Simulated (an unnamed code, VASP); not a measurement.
## Ba2Tl5V3O12 in VASP and in the unnamed code

File INCAR:

```
  PREC = Accurate
  ENCUT = 600
  EDIFF = 1E-6
  ISMEAR = 0
  SIGMA = 0.1
  LREAL = F
  LASPH = T
  NELM = 120
  ALGO = Normal
  ISIF = 2
  LWAVE = F
  LCHARG = F
  GGA = PE
  NBANDS = 115
  GGA_COMPAT = F
```

File KPOINTS:

```
regular mesh
0
Gamma
  2 2 2
```

Contents of POSCAR:

```
Ba2Tl5V3O12
1.0
    6.8453076627      0.0417394344      0.1018550895
    2.0618677619      7.6913994869     -0.0057203330
    1.8432162968      2.6357229357      9.6512081485
Ba V Tl O
2 3 5 12
Direct
    0.9345318284      0.9294948362      0.0048329519
    0.2392002519      0.9695361235      0.3238282088
    0.7476903919      0.7115532478      0.3293531747
    0.2064629366      0.3337805412      0.0386969486
    0.0758349492      0.0393847007      0.6528674389
    0.2191384215      0.4501247550      0.3767292722
    0.6024339518      0.3622311971      0.6317779392
    0.5795581917      0.8911091853      0.6600022556
    0.7048541269      0.4343930530      0.1498115954
    0.0891227255      0.5784585331      0.7446998805
    0.2736243146      0.1298929169      0.5444839953
    0.8320740222      0.4787963450      0.3688043303
    0.3260465133      0.2900812139      0.1842648317
    0.9605732091      0.9700381634      0.5507109761
    0.0257631797      0.5393158420      0.0135445497
    0.5718368148      0.7725675580      0.4642353629
    0.9016502633      0.1759870508      0.7467182032
    0.6214480741      0.7870624534      0.1844964216
    0.0801062612      0.1584485339      0.0786552725
    0.1775489717      0.8525264494      0.7786222851
    0.3717649844      0.3390768696      0.8897030514
    0.9587356166      0.8061404305      0.2831610546
```

Input for the unnamed code:

```yaml
crystal:
  lattice:
    - [6.8453076627, 0.0417394344, 0.1018550895]
    - [2.0618677619, 7.6913994869, -0.005720333]
    - [1.8432162968, 2.6357229357, 9.6512081485]
  atoms:
    - { symbol: Ba, position: [0.9345318284, 0.9294948362, 0.0048329519] }
    - { symbol: Ba, position: [0.2392002519, 0.9695361235, 0.3238282088] }
    - { symbol: V, position: [0.7476903919, 0.7115532478, 0.3293531747] }
    - { symbol: V, position: [0.2064629366, 0.3337805412, 0.0386969486] }
    - { symbol: V, position: [0.0758349492, 0.0393847007, 0.6528674389] }
    - { symbol: Tl, position: [0.2191384215, 0.450124755, 0.3767292722] }
    - { symbol: Tl, position: [0.6024339518, 0.3622311971, 0.6317779392] }
    - { symbol: Tl, position: [0.5795581917, 0.8911091853, 0.6600022556] }
    - { symbol: Tl, position: [0.7048541269, 0.434393053, 0.1498115954] }
    - { symbol: Tl, position: [0.0891227255, 0.5784585331, 0.7446998805] }
    - { symbol: O, position: [0.2736243146, 0.1298929169, 0.5444839953] }
    - { symbol: O, position: [0.8320740222, 0.478796345, 0.3688043303] }
    - { symbol: O, position: [0.3260465133, 0.2900812139, 0.1842648317] }
    - { symbol: O, position: [0.9605732091, 0.9700381634, 0.5507109761] }
    - { symbol: O, position: [0.0257631797, 0.539315842, 0.0135445497] }
    - { symbol: O, position: [0.5718368148, 0.772567558, 0.4642353629] }
    - { symbol: O, position: [0.9016502633, 0.1759870508, 0.7467182032] }
    - { symbol: O, position: [0.6214480741, 0.7870624534, 0.1844964216] }
    - { symbol: O, position: [0.0801062612, 0.1584485339, 0.0786552725] }
    - { symbol: O, position: [0.1775489717, 0.8525264494, 0.7786222851] }
    - { symbol: O, position: [0.3717649844, 0.3390768696, 0.8897030514] }
    - { symbol: O, position: [0.9587356166, 0.8061404305, 0.2831610546] }
basis:
  ecutwfc: 420
kpoints:
  mp_grid: { grid: [2, 2, 2] }
hamiltonian:
  xc: pbe
scf:
  occupations: { method: gaussian, width: 0.1 }
  lower_state_search: "off"
output:
  forces: true
  stress: true
  eigenvalues: true
```

Alike in both runs: task single point; functional PBE; k mesh 2 × 2 × 2; occupations gaussian, width 0.1 eV; no spin polarisation.

|  | VASP | unnamed code |
| --- | --- | --- |
| version | VASP 6.6.1 | unnamed code |
| potentials or method | VASP PAW PBE potentials, release 64 (Ba_sv, V_sv, Tl_d, O) | scalar-relativistic, plane waves, PAW |
| plane-wave cutoff (eV) | 600 | 420 |
| valence electrons in the cell | 196 | 196 |

|  | VASP | unnamed code | unnamed code less VASP |
| --- | --- | --- | --- |
| gap on the k mesh at the Fermi level (eV) | 2.81 | 2.81 | 0.000 |
| least direct gap on the mesh (eV) | 2.86 | 2.86 | -0.001 |
| pressure (GPa) | 0.4 | 0.0 | -0.42 |
| traceless stress, the component that is largest in VASP (GPa) | 0.13 | -0.01 | -0.135 |
| rms of the force components (eV/Å) | 0.062 | 0.002 | -0.0601 |

Atom by atom the forces differ by 0.063 eV/Å (rms over components).

The k mesh is coarse, so the values compare programs but aren't converged. Neither program's run includes spin-orbit coupling.

Time and hardware:

- unnamed code: 7 s of wall time on 4 threads of an Intel Xeon Platinum 8375C (Ice Lake), started by `dft run input.yaml --threads 4 --pin off --max-ram 14336MiB --backend cpu --events-out ev --progress --plain --runs-dir out`.

Each time is that of a single run on a host shared with other jobs, which can slow it. A run may also have computed things that aren't shown. The unnamed code was a development build.
